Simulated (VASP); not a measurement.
Input of a VASP 6.6.1 run:

INCAR

```
SYSTEM = TiO2
ALGO = Normal
DIPOL = 0.5 0.5 0.500
EDIFF = 1E-6
EDIFFG = -0.02
ENCUT = 520
GGA = PS
IBRION = 2
IDIPOL = 3
ISIF = 2
ISMEAR = 0
KPAR = 8
LASPH = .True.
LCHARG = .False.
LDIPOL = .True.
LREAL = Auto
LWAVE = .False.
NELM = 80
NSW = 80
PREC = Accurate
SIGMA = 0.05
```

Contents of KPOINTS:

```
k-points
0
Gamma
  9 4 1
  0 0 0
```

POSCAR

```
TiO2
1.0
    2.9389940238      0.0000000000      0.0000000000
    0.0000000000      6.4930046438      0.0000000000
    0.0000000000      0.0000000000     27.2790672510
O Ti
16 8
Direct
    0.0000000000      0.0000000000      0.2749360867
    0.5000000000      0.3044387441      0.3214838712
    0.5000000000      0.6955612559      0.3214838712
    0.0000000000      0.0000000000      0.3680316557
    0.0000000000      0.5000000000      0.3939468393
    0.5000000000      0.8044387441      0.4404946237
    0.5000000000      0.1955612559      0.4404946237
    0.0000000000      0.5000000000      0.4870424082
    0.0000000000      0.0000000000      0.5129575918
    0.5000000000      0.3044387441      0.5595053763
    0.5000000000      0.6955612559      0.5595053763
    0.0000000000      0.0000000000      0.6060531607
    0.0000000000      0.5000000000      0.6319683443
    0.5000000000      0.8044387441      0.6785161288
    0.5000000000      0.1955612559      0.6785161288
    0.0000000000      0.5000000000      0.7250639133
    0.0000000000      0.5000000000      0.3214838712
    0.5000000000      0.0000000000      0.3214838712
    0.0000000000      0.0000000000      0.4404946237
    0.5000000000      0.5000000000      0.4404946237
    0.0000000000      0.5000000000      0.5595053763
    0.5000000000      0.0000000000      0.5595053763
    0.0000000000      0.0000000000      0.6785161288
    0.5000000000      0.5000000000      0.6785161288
```

Potentials or basis: VASP PAW PBE potentials, release 64 (O, Ti_sv).

Run with:

```console
$ cat potpaw_PBE.64/O/POTCAR potpaw_PBE.64/Ti_sv/POTCAR > POTCAR
$ mpirun -np 8 vasp_std > vasp.out
```

Problem. What does it give for the energy gained by relaxing?

Solution. 97.2 meV/atom.

Problem. Predict the band gap on the k mesh.

Solution. 2.06 eV.

Final structure:
```
O Ti
1.0
     2.93899    0.00000    0.00000
     0.00000    6.49300    0.00000
     0.00000    0.00000   27.27907
O Ti
16 8
Direct
  0.00000 0.00000 0.27048
  0.50000 0.31130 0.31442
  0.50000 0.68870 0.31442
  0.00000 0.00000 0.36419
  0.00000 0.50000 0.39330
  0.50000 0.80292 0.43859
  0.50000 0.19708 0.43859
  0.00000 0.50000 0.48749
  0.00000 0.00000 0.51251
  0.50000 0.30292 0.56141
  0.50000 0.69708 0.56141
  0.00000 0.00000 0.60670
  0.00000 0.50000 0.63581
  0.50000 0.81130 0.68558
  0.50000 0.18870 0.68558
  0.00000 0.50000 0.72952
  0.00000 0.50000 0.32761
  0.50000 0.00000 0.30961
  0.00000 0.00000 0.43062
  0.50000 0.50000 0.44560
  0.00000 0.50000 0.56938
  0.50000 0.00000 0.55440
  0.00000 0.00000 0.67239
  0.50000 0.50000 0.69039
```

Run time: the PBEsol relaxation behind this (24 atoms in its input) took 66 min of wall time on 8 MPI ranks of AMD EPYC 9R45 (Zen 5). The host was shared with other jobs.
